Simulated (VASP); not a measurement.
# Au (Fm-3m) in VASP: further runs

The runs below take Au through single point, with PBE.

Everything below comes from runs of VASP 6.6.1. Logs are shortened: lines on timing, memory, paths and dates and some standing lists are left out, and cuts for length are marked.

## 1. The cell of the first run

The structure is cubic, space group Fm-3m (No. 225). Conventional cell: a = 4.166 Å, b = 4.166 Å, c = 4.166 Å, α = 90.00°, β = 90.00°, γ = 90.00°. Au (site symmetry m-3m) has 12 Au at 2.95 Å within 3.9 Å.

## 2. Single point, PBE

INCAR reads:

```
  PREC = Accurate
  ENCUT = 500
  EDIFF = 1E-6
  ISMEAR = 0
  SIGMA = 0.1
  LREAL = False
  LASPH = True
  NELM = 120
  ALGO = Normal
  ISIF = 2
  LWAVE = False
  LCHARG = False
  GGA = PE
  NBANDS = 12
  GGA_COMPAT = False
```

KPOINTS reads:

```
regular mesh
0
Gamma
  8 8 8
```

POSCAR reads:

```
Au
1.0
    0.0000000000      2.0828567327      2.0828567327
    2.0828567327      0.0000000000      2.0828567327
    2.0828567327      2.0828567327      0.0000000000
Au
1
Direct
    0.0000000000      0.0000000000      0.0000000000
```

Potentials or basis: VASP PAW PBE potentials, release 64 (Au).

The run is started by

```console
$ cat potpaw_PBE.64/Au/POTCAR > POTCAR
$ mpirun -np 1 vasp_std > vasp.out
```

OUTCAR:

```text
PREC = Accurate
   ENCUT = 500
   EDIFF = 1E-6
   ISMEAR = 0
   LREAL = False
   LASPH = True
   NELM = 120
   ISIF = 2
   GGA = PE

 ion  position               nearest neighbor table
   1  0.000  0.000  0.000-

  LATTYP: Found a face centered cubic cell.
 ALAT       =     4.1657134654

  Lattice vectors:

 A1 = (   0.0000000000,   2.0828567327,   2.0828567327)
 A2 = (   2.0828567327,   0.0000000000,   2.0828567327)
 A3 = (   2.0828567327,   2.0828567327,   0.0000000000)

Analysis of symmetry for initial positions (statically):
=====================================================================
 Subroutine PRICEL returns:
 Original cell was already a primitive cell.

 Routine SETGRP: Setting up the symmetry group for a
 face centered cubic supercell.

 Subroutine GETGRP returns: Found 48 space group operations
 (whereof 48 operations were pure point group operations)
 out of a pool of 48 trial point group operations.

The static configuration has the point symmetry O_h .

Analysis of symmetry for dynamics (positions and initial velocities):
=====================================================================
 Subroutine PRICEL returns:
 Original cell was already a primitive cell.

 Routine SETGRP: Setting up the symmetry group for a
 face centered cubic supercell.

 Subroutine GETGRP returns: Found 48 space group operations
 (whereof 48 operations were pure point group operations)
 out of a pool of 48 trial point group operations.

The dynamic configuration has the point symmetry O_h .

 Subroutine INISYM returns: Found 48 space group operations
 (whereof 48 operations are pure point group operations),
 and found     1 'primitive' translations

----------------------------------------------------------------------------------------

                                     Primitive cell

  volume of cell :      18.0721

  direct lattice vectors                    reciprocal lattice vectors
     0.000000000  2.082856733  2.082856733    -0.240054917  0.240054917  0.240054917
     2.082856733  0.000000000  2.082856733     0.240054917 -0.240054917  0.240054917
     2.082856733  2.082856733  0.000000000     0.240054917  0.240054917 -0.240054917

  length of vectors
     2.945604240  2.945604240  2.945604240     0.415787313  0.415787313  0.415787313

  position of ions in fractional coordinates (direct lattice)
     0.000000000  0.000000000  0.000000000

  ion indices of the primitive-cell ions
   primitive index   ion index
                 1           1

[... 76 lines left out ...]
   NFREE  =      0    steps in history (QN), initial steepest desc. (CG)
   ISIF   =      2    stress and relaxation
   ISYM   =      2    0-nonsym 1-usesym 2-fastsym
   POTIM  = 0.5000    time-step for ionic-motion
   TEBEG  =    0.0;   TEEND  =   0.0 temperature during run
   PSTRESS=    0.0 pullay stress
   NELECT =      11.0000    total number of electrons
   NUPDOWN=      -1.0000    fix difference up-down
   EMIN   =  10.00;   EMAX   =-10.00  energy-range for DOS
   EFERMI =   0.00;   METHOD = LEGACY
   ISMEAR =     0;   SIGMA  =   0.10  broadening in eV -4-tet -1-fermi 0-gaus
   EFERMI_NEDOS =   21; number of points for ismear=-14 and -15
   IALGO  =     38    algorithm
   IMIX   =      4    mixing-type and parameters
     AMIX     =   0.40;   BMIX     =  1.00
     AMIX_MAG =   1.60;   BMIX_MAG =  1.00
  volume/ion in A,a.u.               =      18.07       121.96
  Fermi-wavevector in a.u.,A,eV,Ry     =   1.387404  2.621814 26.189723  1.924890
  Thomas-Fermi vector in A             =   2.511628
   LORBIT       =      0    0 simple, 1 ext, 2 COOP (PROOUT), +10 PAW based schemes
   GGA     = PE    functional components
   LHFCALC =     F    Hartree Fock is set to
   AEXX    =    0.0000 exact exchange contribution
   IVDW    =     0    specifies the selected vdW correction
   LEPSILON=     F    determine dielectric tensor
   LRPA    =     F    only Hartree local field effects (RPA)
 non-spin polarized calculation
 Gauss-broadening in eV      SIGMA  =   0.10
  energy-cutoff  :      500.00
  volume of cell :       18.07
 maximum number of plane-waves:       471
 NGX is ok and might be reduce to    24

 number of electron      11.0000001 magnetization

 Free energy of the ion-electron system (eV)
  ---------------------------------------------------
  ext. energy  EPLUGINS =         0.00000000
  ---------------------------------------------------
  free energy    TOTEN  =        -3.18813257 eV

  energy without entropy =       -3.18504005  energy(sigma->0) =       -3.18658631

 E-fermi :   8.4255     XC(G=0): -12.3660

 val. band max:        8.3512094736   @ k =   0.5000   0.2500   0.1250
 cond. band min:       8.6294605408   @ k =   0.5000   0.3750   0.1250
 fundamental gap:      0.2782510672
 Fermi energy:         8.4255048828

 k-point     1 :       0.0000    0.0000    0.0000
  band No.  band energies     occupation
      1      -0.7237      2.00000
      2       4.1428      2.00000
      3       4.1428      2.00000
      4       4.1428      2.00000
      5       5.5087      2.00000
      6       5.5087      2.00000
      7      23.1127      0.00000
      8      26.7740      0.00000
      9      26.7740      0.00000
     10      26.7740      0.00000
     11      31.4943      0.00000
     12      35.5239      0.00000
[... 331 lines left out ...]
 k-point    24 :      -0.3750    0.2500    0.1250
  band No.  band energies     occupation
      1       2.6825      2.00000
      2       3.5519      2.00000
      3       4.5722      2.00000
      4       4.9043      2.00000
      5       6.4696      2.00000
      6      11.1330      0.00000
      7      11.3398      0.00000
      8      20.2527      0.00000
      9      21.3098      0.00000
     10      25.8925      0.00000
     11      31.7677      0.00000
     12      34.8104      0.00000

 [... further k-points ...]
[... 5 lines left out ...]
  --------------------------------------------------------------------------------------
  -------------------------------------------------------------------------------------
  Total       -0.0316047     -0.0316047     -0.0316047     -0.0000000     -0.0000000      0.0000000
  in kB       -2.8019108     -2.8019108     -2.8019108     -0.0000000     -0.0000000      0.0000000
  external PRESSURE =      -2.8019108 kB  Pullay stress =       0.0000000 kB

 VOLUME and BASIS-vectors are now :
 -----------------------------------------------------------------------------
  energy-cutoff  :      500.00
  volume of cell :       18.07
      direct lattice vectors                 reciprocal lattice vectors
     0.000000000  2.082856733  2.082856733    -0.240054917  0.240054917  0.240054917
     2.082856733  0.000000000  2.082856733     0.240054917 -0.240054917  0.240054917
     2.082856733  2.082856733  0.000000000     0.240054917  0.240054917 -0.240054917

 POSITION                                       TOTAL-FORCE (eV/Angst)
 -----------------------------------------------------------------------------------
      0.00000      0.00000      0.00000         0.000000      0.000000     -0.000000
 -----------------------------------------------------------------------------------
    total drift:                               -0.000000      0.000000      0.000000

  FREE ENERGIE OF THE ION-ELECTRON SYSTEM (eV)
  ---------------------------------------------------
  free  energy   TOTEN  =        -3.1881325707 eV

  energy  without entropy=       -3.1850400541  energy(sigma->0) =       -3.18658631
```

OSZICAR:

```text
N       E                     dE             d eps       ncg     rms          rms(c)
DAV:   1     0.450577268286E+02    0.45058E+02   -0.54270E+03   744   0.777E+02
DAV:   2    -0.280941273795E+01   -0.47867E+02   -0.44833E+02   820   0.176E+02
DAV:   3    -0.344335856763E+01   -0.63395E+00   -0.63356E+00   812   0.193E+01
DAV:   4    -0.344548642464E+01   -0.21279E-02   -0.21278E-02   848   0.130E+00
DAV:   5    -0.344550254814E+01   -0.16123E-04   -0.16123E-04   848   0.108E-01    0.792E+00
DAV:   6    -0.320510250456E+01    0.24040E+00   -0.68510E-01   776   0.657E+00    0.518E+00
DAV:   7    -0.318992590286E+01    0.15177E-01   -0.53517E-02   824   0.186E+00    0.262E+00
DAV:   8    -0.318813849867E+01    0.17874E-02   -0.11300E-03   748   0.279E-01    0.235E-01
DAV:   9    -0.318812656047E+01    0.11938E-04   -0.70181E-06   840   0.222E-02    0.204E-02
DAV:  10    -0.318813263343E+01   -0.60730E-05   -0.32777E-06   788   0.176E-02    0.220E-03
DAV:  11    -0.318813257065E+01    0.62779E-07   -0.73571E-08   436   0.210E-03
   1 F= -.31881326E+01 E0= -.31865863E+01  d E =-.309252E-02
```

stdout:

```text
POSCAR found type information on POSCAR Au
 POSCAR found :  1 types and       1 ions
 scaLAPACK will be used
 LDA part: xc-table for (Slater+PW92), standard interpolation
 POSCAR, INCAR and KPOINTS ok, starting setup
 FFT: planning ... GRIDC
 FFT: planning ... GRID_SOFT
 FFT: planning ... GRID
 WAVECAR not read
 entering main loop
```

It took 5.9 s on 1 thread of Intel Xeon 8481C, shared host; peak memory 0.14 GiB.

What came out:

- Free energy: -3.1881 eV
- Pressure: -0.3 GPa
- Band gap on the k mesh: zero (an odd number of electrons rules out a gap without spin polarisation)

Caveat: spin-orbit coupling is left out, which moves the levels of the heavy elements.

[end of part 1 of 2]

The gap in the log of VASP goes by the Fermi energy; the results here count the filled bands.